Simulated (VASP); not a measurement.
Input of a VASP 6.6.1 run:

POSCAR

```
ZnSe
1.0
   -0.0141646485      2.8258473706      2.8258473706
    2.8258473706     -0.0141646485      2.8258473706
    2.8258473706      2.8258473706     -0.0141646485
Zn Se
1 1
Direct
    0.0004281351      0.0004281351      0.0004281351
    0.7495718649      0.7495718649      0.7495718649
```

File INCAR.step1:

```
PREC = Accurate
ENCUT = 550
ISMEAR = 0
SIGMA = 0.01
LREAL = F
LASPH = T
NELM = 120
NBANDS = 16
GGA = PE
ALGO = Normal
EDIFF = 1E-5
LWAVE = T
LCHARG = F
GGA_COMPAT = F
```

Contents of INCAR.step2:

```
PREC = Accurate
ENCUT = 550
EDIFF = 1E-6
ISMEAR = 0
SIGMA = 0.01
LREAL = F
LASPH = T
NELM = 120
ALGO = Normal
ISIF = 2
LWAVE = F
LCHARG = T
METAGGA = R2SCAN
LMIXTAU = T
LELF = T
LVHAR = T
NBANDS = 16
ISTART = 1
GGA_COMPAT = F
```

Contents of KPOINTS:

```
regular mesh
0
Gamma
  8 8 8
```

Potentials or basis: VASP PAW PBE potentials, release 64 (Zn, Se).

Command:

```console
$ cat potpaw_PBE.64/Zn/POTCAR potpaw_PBE.64/Se/POTCAR > POTCAR
$ cp INCAR.step1 INCAR
$ mpirun -np 1 vasp_std > vasp.out
$ cp INCAR.step2 INCAR
$ mpirun -np 1 vasp_std > vasp.out
```

Q: Estimate the pressure.

A: 0.1 GPa.

Q: Estimate the band gap on the k mesh.

A: 1.84 eV.

Stress tensor (GPa, compression positive):
```
0.06 0.21 0.21
0.21 0.06 0.21
0.21 0.21 0.06
```

Caveat: the cell differs from its parent crystal (equal xy, yz and zx engineering shears of -0.5 %); the PAW data sets were made with another functional, which shifts forces and pressure a little.

The r2SCAN single point behind this (2 atoms in its input) needed 90 s on one MPI rank of Intel Xeon (Emerald Rapids). The host was shared with other jobs.
